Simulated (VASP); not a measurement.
# NaCmTe2 (R-3m) in VASP: single point with PBE+U

Aim: the single point of NaCmTe2 with PBE+U.

All numbers are computed with VASP 6.6.1; they aren't measurements. Logs are shortened: lines on timing, memory, paths and dates and some standing lists are left out, and cuts for length are marked.

### Step 1. The cell of the first run

Symmetry: R-3m, No. 166, trigonal system. Conventional cell: a = 4.516 Å, b = 4.516 Å, c = 22.730 Å, α = 90.00°, β = 90.00°, γ = 120.00°. Within 4.3 Å of Na (site symmetry -3m) lie 6 Te at 3.28 Å. Within 4.2 Å of Cm (site symmetry -3m) lie 6 Te at 3.16 Å. Within 4.2 Å of Te (site symmetry 3m) lie 3 Cm at 3.16 Å and 3 Na at 3.28 Å.

### Step 2. Single point, PBE+U, collinear spin

Input file INCAR:

```
SYSTEM = NaCmTe2
ALGO = Normal ; EDIFF = 1E-6
ENCUT = 520 ; GGA = PE
ISIF = 2 ; ISMEAR = 0
ISPIN = 2 ; LASPH = .TRUE.
LCHARG = .TRUE. ; LDAU = .TRUE.
LDAUJ = 0 0 0 ; LDAUL = -1 3 -1
LDAUPRINT = 1 ; LDAUTYPE = 2
LDAUU = 0 4 0 ; LELF = .TRUE.
LMAXMIX = 6 ; LORBIT = 11
LREAL = .FALSE. ; LVHAR = .TRUE.
LWAVE = .FALSE. ; MAGMOM = 0 7.6 0 0
NBANDS = 30 ; NELM = 150
PREC = Accurate ; SIGMA = 0.05
```

Input file KPOINTS:

```
k-points
0
G
  6 6 6
  0 0 0
```

Input file POSCAR:

```
NaCmTe2
1.0
    2.2578783327      1.3035866632      7.5765226246
   -2.2578783327      1.3035866632      7.5765226246
    0.0000000000     -2.6071733264      7.5765226246
Na Cm Te
1 1 2
Direct
    0.5000000000      0.5000000000      0.5000000000
    0.0000000000      0.0000000000      0.0000000000
    0.2543893216      0.2543893216      0.2543893216
    0.7456106784      0.7456106784      0.7456106784
```

Potentials or basis: VASP PAW PBE potentials, release 64 (Na_pv, Cm, Te).

Command:

```
$ cat potpaw_PBE.64/Na_pv/POTCAR potpaw_PBE.64/Cm/POTCAR potpaw_PBE.64/Te/POTCAR > POTCAR
$ mpirun -np 1 vasp_std > vasp.out
```

OUTCAR:

```text
SYSTEM = NaCmTe2
   EDIFF = 1E-6
   ENCUT = 520
   GGA = PE
   ISIF = 2
   ISMEAR = 0
   ISPIN = 2
   LASPH = .TRUE.
   LORBIT = 11
   LREAL = .FALSE.
   NELM = 150
   PREC = Accurate

 ion  position               nearest neighbor table
   1  0.500  0.500  0.500-
   2  0.000  0.000  0.000-   4 3.16   4 3.16   3 3.16   3 3.16   4 3.16   3 3.16
   3  0.254  0.254  0.254-   2 3.16   2 3.16   2 3.16
   4  0.746  0.746  0.746-   2 3.16   2 3.16   2 3.16

  LATTYP: Found a trigonal (rhomboedric) cell.
 ALAT       =     8.0125556369
 COS(alpha) =     0.8411859389

  Lattice vectors:

 A1 = (   2.2578783327,   1.3035866632,   7.5765226246)
 A2 = (  -2.2578783327,   1.3035866632,   7.5765226246)
 A3 = (   0.0000000000,  -2.6071733264,   7.5765226246)

Analysis of symmetry for initial positions (statically):
=====================================================================
 Subroutine PRICEL returns:
 Original cell was already a primitive cell.

 Routine SETGRP: Setting up the symmetry group for a
 trigonal (rhombohedral) supercell.

 Subroutine GETGRP returns: Found 12 space group operations
 (whereof 12 operations were pure point group operations)
 out of a pool of 12 trial point group operations.

The static configuration has the point symmetry D_3d.

Analysis of symmetry for dynamics (positions and initial velocities):
=====================================================================
 Subroutine PRICEL returns:
 Original cell was already a primitive cell.

 Routine SETGRP: Setting up the symmetry group for a
 trigonal (rhombohedral) supercell.

 Subroutine GETGRP returns: Found 12 space group operations
 (whereof 12 operations were pure point group operations)
 out of a pool of 12 trial point group operations.

The dynamic configuration has the point symmetry D_3d.

Analysis of structural, dynamic, and magnetic symmetry:
=====================================================================
[... 192 lines left out ...]
  o =  0.9914  v =  0.0000  0.0000 -0.9562 -0.0000 -0.0000  0.2928 -0.0000  0.0000  0.0000  0.0000  0.0000  0.0000  0.0000  0.0000      0.0000  0.0000  0.0000  0.0000  0.0000  0.0000  0.0000  0.0000  0.0000  0.0000  0.0000  0.0000  0.0000  0.0000
  o =  0.9926  v =  0.0000  0.9562  0.0000  0.0000  0.2928  0.0000  0.0000  0.0000  0.0000  0.0000  0.0000  0.0000  0.0000  0.0000      0.0000  0.0000  0.0000  0.0000  0.0000  0.0000  0.0000  0.0000  0.0000  0.0000  0.0000  0.0000  0.0000  0.0000
  o =  0.9926  v =  0.0000 -0.0000  0.2928  0.0000 -0.0000  0.9562 -0.0000  0.0000  0.0000  0.0000  0.0000  0.0000  0.0000  0.0000      0.0000  0.0000  0.0000  0.0000  0.0000  0.0000  0.0000  0.0000  0.0000  0.0000  0.0000  0.0000  0.0000  0.0000
  o =  0.9938  v = -0.7440  0.0000 -0.0000  0.6682  0.0000  0.0000 -0.0000  0.0000  0.0000  0.0000  0.0000  0.0000  0.0000  0.0000      0.0000  0.0000  0.0000  0.0000  0.0000  0.0000  0.0000  0.0000  0.0000  0.0000  0.0000  0.0000  0.0000  0.0000

 number of electron      36.9999995 magnetization       7.0004007

 Free energy of the ion-electron system (eV)
  ---------------------------------------------------
  ext. energy  EPLUGINS =         0.00000000
  ---------------------------------------------------
  free energy    TOTEN  =       -29.85917446 eV

  energy without entropy =      -29.85917446  energy(sigma->0) =      -29.85917446

 E-fermi :   4.8351     XC(G=0):  -8.7605

 val. band max:        4.5734311468   @ k =   0.0000   0.0000   0.0000
 cond. band min:       5.4303262948   @ k =   0.5000   0.5000  -0.0000
 fundamental gap:      0.8568951480
 Fermi energy:         4.8350875924

 spin component 1

 k-point     1 :       0.0000    0.0000    0.0000
  band No.  band energies     occupation
      1     -47.7263      1.00000
      2     -19.2301      1.00000
      3     -19.2301      1.00000
      4     -19.2279      1.00000
      5     -17.5098      1.00000
      6     -17.4309      1.00000
[... 1577 lines left out ...]
     29      10.3698      0.00000
     30      11.1886      0.00000

 [... further k-points ...]

------------------------ aborting loop because EDIFF is reached ----------------------------------------

  FORCE on cell =-STRESS in cart. coord.  units (eV):
  Direction    XX          YY          ZZ          XY          YZ          ZX
  --------------------------------------------------------------------------------------
  -------------------------------------------------------------------------------------
  Total        0.0033215      0.0033215     -0.0465750     -0.0000000     -0.0000000      0.0000000
  in kB        0.0397730      0.0397730     -0.5577019     -0.0000000     -0.0000000      0.0000000
  external PRESSURE =      -0.1593853 kB  Pullay stress =       0.0000000 kB

 VOLUME and BASIS-vectors are now :
 -----------------------------------------------------------------------------
  energy-cutoff  :      520.00
  volume of cell :      133.80
      direct lattice vectors                 reciprocal lattice vectors
     2.257878333  1.303586663  7.576522625     0.221446830  0.127852387  0.043995557
    -2.257878333  1.303586663  7.576522625    -0.221446830  0.127852387  0.043995557
     0.000000000 -2.607173326  7.576522625     0.000000000 -0.255704774  0.043995557

 POSITION                                       TOTAL-FORCE (eV/Angst)
 -----------------------------------------------------------------------------------
      0.00000      0.00000     11.36478         0.000000      0.000000     -0.000000
      0.00000      0.00000      0.00000         0.000000     -0.000000     -0.000000
      0.00000      0.00000      5.78216         0.000000     -0.000000     -0.008663
      0.00000      0.00000     16.94741         0.000000     -0.000000      0.008663
 -----------------------------------------------------------------------------------
    total drift:                               -0.000000     -0.000000      0.000000

  FREE ENERGIE OF THE ION-ELECTRON SYSTEM (eV)
  ---------------------------------------------------
  free  energy   TOTEN  =       -29.8591744570 eV

  energy  without entropy=      -29.8591744570  energy(sigma->0) =      -29.85917446

 total charge

# of ion       s       p       d       f       tot
--------------------------------------------------
    1        0.044   5.973   0.000   0.000   6.017
    2        2.159   6.249   0.610   7.000  16.018
    3        1.345   2.122   0.010   0.000   3.477
    4        1.345   2.122   0.010   0.000   3.477
--------------------------------------------------
tot          4.894  16.466   0.630   7.000  28.990

 magnetization (x)

# of ion       s       p       d       f       tot
--------------------------------------------------
    1       -0.001  -0.001   0.000   0.000  -0.002
    2        0.027  -0.110   0.117   6.858   6.892
    3       -0.003  -0.047   0.002   0.000  -0.048
    4       -0.003  -0.047   0.002   0.000  -0.048
--------------------------------------------------
tot          0.021  -0.206   0.121   6.858   6.794
```

OSZICAR:

```text
N       E                     dE             d eps       ncg     rms          rms(c)
DAV:   1     0.305241643351E+03    0.30524E+03   -0.15702E+04  3840   0.126E+03
DAV:   2     0.258750732557E+02   -0.27937E+03   -0.26683E+03  4118   0.323E+02
DAV:   3    -0.273057004404E+02   -0.53181E+02   -0.52459E+02  4726   0.125E+02
[... 28 lines left out ...]
DAV:  32    -0.298591919907E+02    0.52009E-03   -0.53133E-03  4878   0.598E-01    0.363E-01
DAV:  33    -0.298592398550E+02   -0.47864E-04   -0.62293E-04  5502   0.123E-01    0.757E-02
DAV:  34    -0.298591965054E+02    0.43350E-04   -0.81915E-05  4974   0.722E-02    0.876E-02
DAV:  35    -0.298591883401E+02    0.81653E-05   -0.15731E-05  5990   0.207E-02    0.107E-01
DAV:  36    -0.298591740532E+02    0.14287E-04   -0.43181E-05  4826   0.544E-02    0.543E-02
DAV:  37    -0.298591744570E+02   -0.40383E-06   -0.52561E-06  4596   0.113E-02
   1 F= -.29859174E+02 E0= -.29859174E+02  d E =-.167115E-15  mag=     7.0001
```

Run time: 21 min. Hardware: 1 thread of AMD EPYC 9R45 (Zen 5), shared host; peak memory 0.77 GiB.

What came out:

```yaml
Free_energy: -29.8592 eV
Pressure: 0.0 GPa
Largest_force: 0.009 eV/Å
Band_gap_on_the_k_mesh: 0.86 eV (least direct gap 1.84 eV)
Net_moment: 7.00 μB per cell
Site_moments: Na -0.00; Cm +6.89; Te -0.05 μB
Valence_electrons_inside_the_program's_atomic_spheres: Na 6.02; Cm 16.02; Te 3.48
```

Forces in eV/Å, atoms in the order of the input:
```
Na   0.000  0.000  0.000
Cm   0.000  0.000  0.000
Te   0.000  0.000 -0.009
Te   0.000  0.000  0.009
```

Eigenvalues of the final occupation matrices:
```tsv
site	spin	trace	eigenvalues
site 2 f	1	6.94	0.99 0.99 0.99 0.99 0.99 0.99 0.99
site 2 f	2	0.07	0.00 0.01 0.01 0.01 0.02 0.02 0.02
```

Caveat: the magnetic or orbital state may not be the lowest; spin-orbit coupling is left out, which moves the levels of the heavy elements; the U is typed as a test and isn't derived for this compound. A k mesh can miss the band edges.
